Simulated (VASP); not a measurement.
# Ge2CN4 (P2_1/m) in VASP: single point with PBE

Aim: the single point of Ge2CN4 with PBE.

Program: VASP 6.6.1. These are calculated values, not measurements. Logs are shortened: lines on timing, memory, paths and dates and some standing lists are left out, and cuts for length are marked.

## (1) The cell of the first run

The structure is monoclinic, space group P2_1/m (No. 11). Conventional cell: a = 7.597 Å, b = 2.937 Å, c = 7.599 Å, α = 90.00°, β = 119.49°, γ = 90.00°. Within 2.4 Å of Ge (site symmetry m) lie 4 N at 1.82 to 1.89 Å. Within 2.4 Å of Ge (site symmetry m) lie 4 N at 1.82 to 1.86 Å. Within 1.9 Å of C (site symmetry m) lie 4 N at 1.41 to 1.70 Å. N (site symmetry m) has 1 C at 1.41 Å and 2 Ge at 1.86 to 1.89 Å within 1.9 Å. Within 2.3 Å of N (site symmetry m) lie 2 C at 1.70 Å and 1 Ge at 1.83 Å. N (site symmetry m) has 3 Ge at 1.82 to 1.83 Å within 2.4 Å. N (site symmetry m) has 1 C at 1.42 Å and 2 Ge at 1.82 Å within 1.9 Å.

## (2) Single point, PBE

INCAR reads:

```
SYSTEM = Ge2CN4
PREC = Accurate
ENCUT = 520
EDIFF = 1E-7
ISMEAR = -1
SIGMA = 0.02
LREAL = .False.
LASPH = .True.
NELM = 80
ALGO = Normal
ISIF = 2
LWAVE = .False.
LCHARG = .False.
GGA = PE
NBANDS = 65
```

KPOINTS reads:

```
Automatic mesh
0
Gamma
  4 8 4
  0 0 0
```

POSCAR reads:

```
Ge2CN4
1.0
    7.6568792611      0.0000000000      0.0015442286
    0.0000000000      2.9365900660      0.0000000000
   -3.8271022893      0.0000000000      6.5620228812
Ge C N
4 2 8
Direct
    0.3981323560      0.2500000000      0.1962445375
    0.1505518134      0.7500000000      0.7553516231
    0.8494481866      0.2500000000      0.2446483769
    0.6018676440      0.7500000000      0.8037554625
    0.2266742665      0.7500000000      0.4296198659
    0.7733257335      0.2500000000      0.5703801341
    0.6827312901      0.2500000000      0.3565785344
    0.3172687099      0.7500000000      0.6434214656
    0.2902072760      0.2500000000      0.3629794608
    0.3240285457      0.7500000000      0.0317109597
    1.0115645007      0.7500000000      0.3236624108
   -0.0115645007      0.2500000000      0.6763375892
    0.7097927240      0.7500000000      0.6370205392
    0.6759714543      0.2500000000      0.9682890403
```

Potentials or basis: VASP PAW PBE potentials, release 64 (Ge_d, C, N).

Started as:

```sh
cat potpaw_PBE.64/Ge_d/POTCAR potpaw_PBE.64/C/POTCAR potpaw_PBE.64/N/POTCAR > POTCAR
mpirun -np 1 vasp_std > vasp.out
```

OUTCAR:

```text
SYSTEM = Ge2CN4
   PREC = Accurate
   ENCUT = 520
   EDIFF = 1E-7
   ISMEAR = -1
   LREAL = .False.
   LASPH = .True.
   NELM = 80
   ISIF = 2
   GGA = PE

 ion  position               nearest neighbor table
   1  0.398  0.250  0.196-  10 1.82  10 1.82   9 1.83   7 1.89
   2  0.151  0.750  0.755-  12 1.82  12 1.82  10 1.83   8 1.86
   3  0.849  0.250  0.245-  11 1.82  11 1.82  14 1.83   7 1.86
   4  0.602  0.750  0.804-  14 1.82  14 1.82  13 1.83   8 1.89
   5  0.227  0.750  0.430-   8 1.41  11 1.42   9 1.70   9 1.70
   6  0.773  0.250  0.570-   7 1.41  12 1.42  13 1.70  13 1.70
   7  0.683  0.250  0.357-   6 1.41   3 1.86   1 1.89
   8  0.317  0.750  0.643-   5 1.41   2 1.86   4 1.89
   9  0.290  0.250  0.363-   5 1.70   5 1.70   1 1.83
  10  0.324  0.750  0.032-   1 1.82   1 1.82   2 1.83
  11  0.012  0.750  0.324-   5 1.42   3 1.82   3 1.82
  12  0.988  0.250  0.676-   6 1.42   2 1.82   2 1.82
  13  0.710  0.750  0.637-   6 1.70   6 1.70   4 1.83
  14  0.676  0.250  0.968-   4 1.82   4 1.82   3 1.83

  LATTYP: Found a simple monoclinic cell.
 ALAT       =     7.5965028945
 B/A-ratio  =     0.3865713088
 C/A-ratio  =     1.0003530035
 COS(beta)  =    -0.4921997962

  Lattice vectors:

 A1 = (  -3.8271022893,   0.0000000000,   6.5620228812)
 A2 = (   0.0000000000,   2.9365900660,   0.0000000000)
 A3 = (  -3.8297769718,   0.0000000000,  -6.5635671098)

Analysis of symmetry for initial positions (statically):
=====================================================================
 Subroutine PRICEL returns:
 Original cell was already a primitive cell.

 Routine SETGRP: Setting up the symmetry group for a
 simple monoclinic supercell.

 Subroutine GETGRP returns: Found  4 space group operations
 (whereof  2 operations were pure point group operations)
 out of a pool of  4 trial point group operations.

The static configuration has the point symmetry S_2 .
 The point group associated with its full space group is C_2h.

Analysis of symmetry for dynamics (positions and initial velocities):
=====================================================================
 Subroutine PRICEL returns:
 Original cell was already a primitive cell.

 Routine SETGRP: Setting up the symmetry group for a
 simple monoclinic supercell.

 Subroutine GETGRP returns: Found  4 space group operations
[... 140 lines left out ...]
   NUPDOWN=      -1.0000    fix difference up-down
   EMIN   =  10.00;   EMAX   =-10.00  energy-range for DOS
   EFERMI =   0.00;   METHOD = LEGACY
   ISMEAR =    -1;   SIGMA  =   0.02  broadening in eV -4-tet -1-fermi 0-gaus
   EFERMI_NEDOS =   21; number of points for ismear=-14 and -15
   IALGO  =     38    algorithm
   IMIX   =      4    mixing-type and parameters
     AMIX     =   0.40;   BMIX     =  1.00
     AMIX_MAG =   1.60;   BMIX_MAG =  1.00
  volume/ion in A,a.u.               =      10.54        71.13
  Fermi-wavevector in a.u.,A,eV,Ry     =   1.456883  2.753109 28.878469  2.122508
  Thomas-Fermi vector in A             =   2.573749
   LORBIT       =      0    0 simple, 1 ext, 2 COOP (PROOUT), +10 PAW based schemes
   GGA     = PE    functional components
   LHFCALC =     F    Hartree Fock is set to
   AEXX    =    0.0000 exact exchange contribution
   IVDW    =     0    specifies the selected vdW correction
   LEPSILON=     F    determine dielectric tensor
   LRPA    =     F    only Hartree local field effects (RPA)
 non-spin polarized calculation
  energy-cutoff  :      520.00
  volume of cell :      147.57
 maximum number of plane-waves:      4010
 NGX is ok and might be reduce to    60
   NGX = 29   NGY = 11   NGZ = 29

 number of electron     104.0000024 magnetization

 Free energy of the ion-electron system (eV)
  ---------------------------------------------------
  ext. energy  EPLUGINS =         0.00000000
  ---------------------------------------------------
  free energy    TOTEN  =       -97.76094192 eV

  energy without entropy =      -97.76094192  energy(sigma->0) =      -97.76094192

 E-fermi :   6.4071     XC(G=0): -11.1533

 val. band max:        5.9303218826   @ k =   0.0000   0.1250   0.0000
 cond. band min:       6.9207197914   @ k =   0.5000   0.0000   0.0000
 fundamental gap:      0.9903979088
 Fermi energy:         6.4070667295

 k-point     1 :       0.0000    0.0000    0.0000
  band No.  band energies     occupation
      1     -19.4600      2.00000
      2     -19.4497      2.00000
      3     -19.2943      2.00000
      4     -19.2935      2.00000
      5     -19.2923      2.00000
      6     -19.2831      2.00000
[... 1597 lines left out ...]
     63      13.0370      0.00000
     64      13.1706      0.00000

 [... further k-points ...]

 [bands above 64 left out]

------------------------ aborting loop because EDIFF is reached ----------------------------------------

  FORCE on cell =-STRESS in cart. coord.  units (eV):
  Direction    XX          YY          ZZ          XY          YZ          ZX
  --------------------------------------------------------------------------------------
  -------------------------------------------------------------------------------------
  Total       -0.3667258     -0.4877944     -0.2709572      0.0000000      0.0000000      0.0412750
  in kB       -3.9816963     -5.2961885     -2.9418961      0.0000000      0.0000000      0.4481399
  external PRESSURE =      -4.0732603 kB  Pullay stress =       0.0000000 kB

 VOLUME and BASIS-vectors are now :
 -----------------------------------------------------------------------------
  energy-cutoff  :      520.00
  volume of cell :      147.57
      direct lattice vectors                 reciprocal lattice vectors
     7.656879261  0.000000000  0.001544229     0.130586151  0.000000000  0.076160441
     0.000000000  2.936590066  0.000000000     0.000000000  0.340531016  0.000000000
    -3.827102289  0.000000000  6.562022881    -0.000030731  0.000000000  0.152374109

 POSITION                                       TOTAL-FORCE (eV/Angst)
 -----------------------------------------------------------------------------------
      2.29740      0.73415      1.28838        -0.005325      0.000000     -0.018296
     -1.73805      2.20244      4.95687        -0.016747      0.000000      0.005204
      5.56783      0.73415      1.60670         0.016747      0.000000     -0.005204
      1.53237      2.20244      5.27519         0.005325      0.000000      0.018296
      0.09142      2.20244      2.81953         0.052298     -0.000000     -0.037995
      3.73836      0.73415      3.74404        -0.052298      0.000000      0.037995
      3.86293      0.73415      2.34093         0.010529      0.000000     -0.081481
     -0.03315      2.20244      4.22264        -0.010529     -0.000000      0.081481
      0.83292      0.73415      2.38233         0.031312      0.000000     -0.022474
      2.35969      2.20244      0.20859        -0.012416      0.000000      0.015558
     -1.15014      2.20244      2.12390        -0.094702      0.000000     -0.052169
      4.97992      0.73415      4.43967         0.094702      0.000000      0.052169
      2.99685      2.20244      4.18124        -0.031312      0.000000      0.022474
      1.47009      0.73415      6.35498         0.012416      0.000000     -0.015558
 -----------------------------------------------------------------------------------
    total drift:                                0.000000     -0.000000     -0.000000

  FREE ENERGIE OF THE ION-ELECTRON SYSTEM (eV)
  ---------------------------------------------------
  free  energy   TOTEN  =       -97.7609419199 eV

  energy  without entropy=      -97.7609419199  energy(sigma->0) =      -97.76094192
```

stdout:

```text
POSCAR found type information on POSCAR GeC N
 POSCAR found :  3 types and      14 ions
 scaLAPACK will be used
 LDA part: xc-table for (Slater+PW92), standard interpolation
 POSCAR, INCAR and KPOINTS ok, starting setup
 FFT: planning ... GRIDC
 FFT: planning ... GRID_SOFT
 FFT: planning ... GRID
 WAVECAR not read
 entering main loop
```

Run time: 5.2 min. Hardware: 1 thread of AMD EPYC 9R45 (Zen 5), shared host; peak memory 0.46 GiB.

Results:

| Item | Value |
| --- | --- |
| Free energy | -97.7609 eV |
| Pressure | -0.4 GPa |
| Largest force | 0.108 eV/Å |
| Band gap on the k mesh | 0.99 eV (least direct gap 1.31 eV) |

Forces on the atoms (eV/Å):
```
Ge  -0.005  0.000 -0.018
Ge  -0.017  0.000  0.005
Ge   0.017  0.000 -0.005
Ge   0.005  0.000  0.018
C    0.052  0.000 -0.038
C   -0.052  0.000  0.038
N    0.011  0.000 -0.081
N   -0.011  0.000  0.081
N    0.031  0.000 -0.022
N   -0.012  0.000  0.016
N   -0.095  0.000 -0.052
N    0.095  0.000  0.052
N   -0.031  0.000  0.022
N    0.012  0.000 -0.016
```

Stress tensor (GPa, compression positive):
```
-0.40  0.00  0.04
 0.00 -0.53  0.00
 0.04  0.00 -0.29
```
